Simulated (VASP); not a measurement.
# RuICl in VASP: notebook

Aim: see how the results for RuICl move with the level of theory and the settings. Levels: r2SCAN, PBEsol. Tasks: single point, relaxation of cell and atoms.

Everything below comes from runs of VASP 6.6.1. Logs are shortened: lines on timing, memory, paths and dates and some standing lists are left out, and cuts for length are marked.

## (1) The cell of the first run

The cell holds a slab with vacuum, 3 atoms: a = 3.696 Å, b = 3.696 Å, c = 30.702 Å, α = 90.00°, β = 90.00°, γ = 120.00°.

## (2) Single point, r2SCAN

POSCAR reads:

```
RuICl
1.0
    3.6962511965      0.0000000000      0.0000000000
   -1.8481255983      3.2010474349      0.0000000000
    0.0000000000      0.0000000000     30.7022789632
Ru Cl I
1 1 1
Direct
    0.3333333333      0.6666666667      0.2886886245
    0.6666666667      0.3333333333      0.3460196962
    0.6666666667      0.3333333333      0.2447052249
```

INCAR.step1 reads:

```
PREC = Accurate
ENCUT = 520
ISMEAR = -1
SIGMA = 0.02
LREAL = False
LASPH = True
NELM = 100
LDIPOL = True
IDIPOL = 3
DIPOL = 0.5 0.5 0.293
NBANDS = 21
GGA = PE
ALGO = Normal
EDIFF = 1E-4
LWAVE = True
LCHARG = False
```

INCAR.step2 reads:

```
PREC = Accurate
ENCUT = 520
EDIFF = 1E-7
ISMEAR = -1
SIGMA = 0.02
LREAL = False
LASPH = True
NELM = 100
ALGO = Normal
ISIF = 2
LWAVE = False
LCHARG = False
LDIPOL = True
IDIPOL = 3
DIPOL = 0.5 0.5 0.293
METAGGA = R2SCAN
LMIXTAU = True
NBANDS = 21
ISTART = 1
```

KPOINTS reads:

```
regular mesh
0
Gamma
  12 12 1
```

Potentials or basis: VASP PAW PBE potentials, release 64 (Ru_pv, Cl, I).

The run is started by

```console
$ cat potpaw_PBE.64/Ru_pv/POTCAR potpaw_PBE.64/Cl/POTCAR potpaw_PBE.64/I/POTCAR > POTCAR
$ cp INCAR.step1 INCAR
$ mpirun -np 1 vasp_std > vasp.out
$ cp INCAR.step2 INCAR
$ mpirun -np 1 vasp_std > vasp.out
```

OUTCAR:

```text
PREC = Accurate
   ENCUT = 520
   EDIFF = 1E-7
   ISMEAR = -1
   LREAL = False
   LASPH = True
   NELM = 100
   ISIF = 2
   METAGGA = R2SCAN
   ISTART = 1

 ion  position               nearest neighbor table
   1  0.333  0.667  0.289-   3 2.53   3 2.53   3 2.53   2 2.77   2 2.77   2 2.77
   2  0.667  0.333  0.346-   1 2.77   1 2.77   1 2.77   3 3.11
   3  0.667  0.333  0.245-   1 2.53   1 2.53   1 2.53   2 3.11

  LATTYP: Found a hexagonal cell.
 ALAT       =     3.6962511965
 C/A-ratio  =     8.3063291240

  Lattice vectors:

 A1 = (   3.6962511965,   0.0000000000,   0.0000000000)
 A2 = (  -1.8481255983,   3.2010474349,   0.0000000000)
 A3 = (   0.0000000000,   0.0000000000,  30.7022789632)

Analysis of symmetry for initial positions (statically):
=====================================================================
 Subroutine PRICEL returns:
 Original cell was already a primitive cell.

 Routine SETGRP: Setting up the symmetry group for a
 hexagonal supercell.

 Subroutine GETGRP returns: Found  6 space group operations
 (whereof  6 operations were pure point group operations)
 out of a pool of 24 trial point group operations.

The static configuration has the point symmetry C_3v.

Analysis of symmetry for dynamics (positions and initial velocities):
=====================================================================
 Subroutine PRICEL returns:
 Original cell was already a primitive cell.

 Routine SETGRP: Setting up the symmetry group for a
 hexagonal supercell.

 Subroutine GETGRP returns: Found  6 space group operations
 (whereof  6 operations were pure point group operations)
 out of a pool of 24 trial point group operations.

The dynamic configuration has the point symmetry C_3v.

 Subroutine INISYM returns: Found  6 space group operations
 (whereof  6 operations are pure point group operations),
 and found     1 'primitive' translations

----------------------------------------------------------------------------------------

                                     Primitive cell

  volume of cell :     363.2655

  direct lattice vectors                    reciprocal lattice vectors
     3.696251197  0.000000000  0.000000000     0.270544383  0.156198872  0.000000000
    -1.848125598  3.201047435  0.000000000     0.000000000  0.312397745  0.000000000
     0.000000000  0.000000000 30.702278963     0.000000000  0.000000000  0.032570872

  length of vectors
     3.696251197  3.696251196 30.702278963     0.312397745  0.312397745  0.032570872

  position of ions in fractional coordinates (direct lattice)
     0.333333333  0.666666667  0.288688624
     0.666666667  0.333333333  0.346019696
     0.666666667  0.333333333  0.244705225

  ion indices of the primitive-cell ions
   primitive index   ion index
                 1           1
                 2           2
                 3           3

----------------------------------------------------------------------------------------

 KPOINTS: regular mesh

Automatic generation of k-mesh.
 Grid dimensions read from file:
 generate k-points for:   12   12    1

 Generating k-lattice:

  Cartesian coordinates                     Fractional coordinates (reciprocal lattice)
     0.022545365  0.013016573  0.000000000     0.083333333  0.000000000  0.000000000
     0.000000000  0.026033145  0.000000000     0.000000000  0.083333333  0.000000000
     0.000000000  0.000000000  0.032570872     0.000000000  0.000000000  1.000000000

  Length of vectors
     0.026033145  0.026033145  0.032570872

  Shift w.r.t. Gamma in fractional coordinates (k-lattice)
     0.000000000  0.000000000  0.000000000

 Subroutine IBZKPT returns following result:
 ===========================================

 Found     19 irreducible k-points:

 Following reciprocal coordinates:
            Coordinates               Weight
  0.000000  0.000000  0.000000      1.000000
  0.083333 -0.000000  0.000000      6.000000
  0.166667 -0.000000  0.000000      6.000000
  0.250000 -0.000000  0.000000      6.000000
  0.333333 -0.000000  0.000000      6.000000
  0.416667 -0.000000  0.000000      6.000000
[... 11 lines left out ...]
  0.333333  0.250000  0.000000     12.000000
  0.333333  0.333333  0.000000      2.000000
   k-points           NKPTS =     19   k-points in BZ     NKDIM =     19   number of bands    NBANDS=     21
   number of dos      NEDOS =    301   number of ions     NIONS =      3
   total plane-waves  NPLWV = 188160
   dimension x,y,z NGX =    28 NGY =   28 NGZ =  240
   dimension x,y,z NGXF=    56 NGYF=   56 NGZF=  480
   ions per type =               1   1   1
   NGX,Y,Z   is equivalent  to a cutoff of  12.59, 12.59, 13.00 a.u.
   NGXF,Y,Z  is equivalent  to a cutoff of  25.19, 25.19, 25.99 a.u.
 SYSTEM =  unknown system
   PREC   = accura    normal or accurate (medium, high low for compatibility)
   ISTART =      1    job   : 0-new  1-cont  2-samecut
   ICHARG =      0    charge: 1-file 2-atom 10-const
   ISPIN  =      1    spin polarized calculation?
   LNONCOLLINEAR =      F non collinear calculations
   LSORBIT =      F    spin-orbit coupling
   LASPH  =      T    aspherical Exc in radial PAW
   ENCUT  =  520.0 eV  38.22 Ry    6.18 a.u.   6.87  6.87 57.09*2*pi/ulx,y,z
   NELM   =    100;   NELMIN=  2; NELMDL=  0     # of ELM steps
   EDIFF  = 0.1E-06   stopping-criterion for ELM
   LREAL  =      F    real-space projection
   EDIFFG = 0.1E-05   stopping-criterion for IOM
   NSW    =      0    number of steps for IOM
   IBRION =     -1    ionic relax: 0-MD 1-quasi-New 2-CG
   NFREE  =      0    steps in history (QN), initial steepest desc. (CG)
   ISIF   =      2    stress and relaxation
   ISYM   =      2    0-nonsym 1-usesym 2-fastsym
   POTIM  = 0.5000    time-step for ionic-motion
   TEBEG  =    0.0;   TEEND  =   0.0 temperature during run
   PSTRESS=    0.0 pullay stress
   NELECT =      28.0000    total number of electrons
   NUPDOWN=      -1.0000    fix difference up-down
   EMIN   =  10.00;   EMAX   =-10.00  energy-range for DOS
   EFERMI =   0.00;   METHOD = LEGACY
   ISMEAR =    -1;   SIGMA  =   0.02  broadening in eV -4-tet -1-fermi 0-gaus
   EFERMI_NEDOS =   21; number of points for ismear=-14 and -15
   IALGO  =     38    algorithm
   IMIX   =      4    mixing-type and parameters
     AMIX     =   0.40;   BMIX     =  1.00
     AMIX_MAG =   1.60;   BMIX_MAG =  1.00
  volume/ion in A,a.u.               =     121.09       817.15
  Fermi-wavevector in a.u.,A,eV,Ry     =   0.696711  1.316593  6.604356  0.485406
  Thomas-Fermi vector in A             =   1.779837
   LORBIT       =      0    0 simple, 1 ext, 2 COOP (PROOUT), +10 PAW based schemes
   METAGGA = R2SCAN    functional components
   LHFCALC =     F    Hartree Fock is set to
   AEXX    =    0.0000 exact exchange contribution
   IVDW    =     0    specifies the selected vdW correction
   LEPSILON=     F    determine dielectric tensor
   LRPA    =     F    only Hartree local field effects (RPA)
 non-spin polarized calculation
  energy-cutoff  :      520.00
  volume of cell :      363.27
 maximum number of plane-waves:      9842
 NGX is ok and might be reduce to    28
   NGX = 13   NGY = 13   NGZ =115

 number of electron      27.9999993 magnetization

 dipolmoment           0.000000      0.000000      0.208337 electrons x Angstroem

 Free energy of the ion-electron system (eV)
  ---------------------------------------------------
  ext. energy  EPLUGINS =         0.00000000
  ---------------------------------------------------
  free energy    TOTEN  =       -55.49561446 eV

  energy without entropy =      -55.49561446  energy(sigma->0) =      -55.49561446

 E-fermi :  -2.6471     XC(G=0):  -2.2926

 val. band max:       -3.0689464850   @ k =   0.3333   0.3333   0.0000
 cond. band min:      -2.2071927906   @ k =   0.1667   0.1667   0.0000
 fundamental gap:      0.8617536944
 Fermi energy:        -2.6471116182

 k-point     1 :       0.0000    0.0000    0.0000
  band No.  band energies     occupation
      1     -46.8464      2.00000
      2     -46.5851      2.00000
      3     -46.5851      2.00000
      4     -19.1382      2.00000
      5     -18.2283      2.00000
      6      -9.4105      2.00000
[... 13 lines left out ...]
     20       1.9852      0.00000
     21       3.0194      0.00000

 k-point     2 :       0.0833   -0.0000    0.0000
  band No.  band energies     occupation
      1     -46.8459      2.00000
      2     -46.5875      2.00000
      3     -46.5857      2.00000
      4     -19.0875      2.00000
      5     -18.2046      2.00000
      6      -9.3460      2.00000
[... 13 lines left out ...]
     20       2.1021      0.00000
     21       3.1527      0.00000

 k-point     3 :       0.1667   -0.0000    0.0000
  band No.  band energies     occupation
      1     -46.8445      2.00000
      2     -46.5941      2.00000
      3     -46.5872      2.00000
      4     -18.9465      2.00000
      5     -18.1361      2.00000
      6      -9.1795      2.00000
[... 13 lines left out ...]
     20       2.4713      0.00000
     21       3.4255      0.00000
[... 337 lines left out ...]
 k-point    18 :       0.3333    0.2500    0.0000
  band No.  band energies     occupation
      1     -46.8383      2.00000
      2     -46.6160      2.00000
      3     -46.6024      2.00000
      4     -18.3064      2.00000
      5     -17.6679      2.00000
      6      -9.6866      2.00000
[... 13 lines left out ...]
     20       4.6680      0.00000
     21       4.9561      0.00000

 k-point    19 :       0.3333    0.3333    0.0000
  band No.  band energies     occupation
      1     -46.8380      2.00000
      2     -46.6147      2.00000
      3     -46.6052      2.00000
      4     -18.2848      2.00000
      5     -17.6409      2.00000
      6      -9.5203      2.00000
[... 13 lines left out ...]
     20       4.9699      0.00000
     21       5.2936      0.00000

------------------------ aborting loop because EDIFF is reached ----------------------------------------

 vacuum level on the upper side and lower side of the slab       (xc-potential included)         1.562        -1.570

  FORCE on cell =-STRESS in cart. coord.  units (eV):
  Direction    XX          YY          ZZ          XY          YZ          ZX
  --------------------------------------------------------------------------------------
  -------------------------------------------------------------------------------------
  Total       -0.0582426     -0.0582426     -0.0625658      0.0000000      0.0000000     -0.0000000
  in kB       -0.2568781     -0.2568781     -0.2759456      0.0000000      0.0000000     -0.0000000
  external PRESSURE =      -0.2632339 kB  Pullay stress =       0.0000000 kB

 VOLUME and BASIS-vectors are now :
 -----------------------------------------------------------------------------
  energy-cutoff  :      520.00
  volume of cell :      363.27
      direct lattice vectors                 reciprocal lattice vectors
     3.696251197  0.000000000  0.000000000     0.270544383  0.156198872  0.000000000
    -1.848125598  3.201047435  0.000000000     0.000000000  0.312397745  0.000000000
     0.000000000  0.000000000 30.702278963     0.000000000  0.000000000  0.032570872

 POSITION                                       TOTAL-FORCE (eV/Angst)
 -----------------------------------------------------------------------------------
     -0.00000      2.13403      8.86340         0.000000     -0.000000     -0.033806
      1.84813      1.06702     10.62359        -0.000000     -0.000000     -0.000658
      1.84813      1.06702      7.51301         0.000000      0.000000      0.034464
 -----------------------------------------------------------------------------------
    total drift:                                0.000001     -0.000000      0.001297

  FREE ENERGIE OF THE ION-ELECTRON SYSTEM (eV)
  ---------------------------------------------------
  free  energy   TOTEN  =       -55.4956144552 eV

  energy  without entropy=      -55.4956144551  energy(sigma->0) =      -55.49561446

 vacuum level on the upper side and lower side of the slab         3.781         0.595
```

Wall time 12 min (1 thread of Intel Xeon 6975P-C (Granite Rapids), shared host); peak memory 0.56 GiB.

What came out:

```yaml
Free_energy: -55.4956 eV
Largest_force: 0.034 eV/Å
Band_gap_on_the_k_mesh: 0.86 eV (least direct gap 0.99 eV)
```

Forces in eV/Å, atoms in the order of the input:
```
Ru   0.000  0.000 -0.034
Cl   0.000  0.000 -0.001
I    0.000  0.000  0.034
```

Levels at points of the mesh, in eV from the valence-band top:
```csv
k point,band 11,band 12,band 13,band 14,band 15,band 16,band 17,band 18
"(0.00, 0.00, 0.00)",-2.53,-1.00,-0.49,-0.49,1.54,1.54,3.38,3.95
"(0.50, 0.00, 0.00)",-2.71,-1.70,-0.57,-0.52,0.98,1.44,3.98,5.51
```

Caveat: the PAW data sets were made with another functional, which shifts forces and pressure a little; spin-orbit coupling is left out, which moves the levels of the heavy elements.

(Continued in part 2 of 2.)
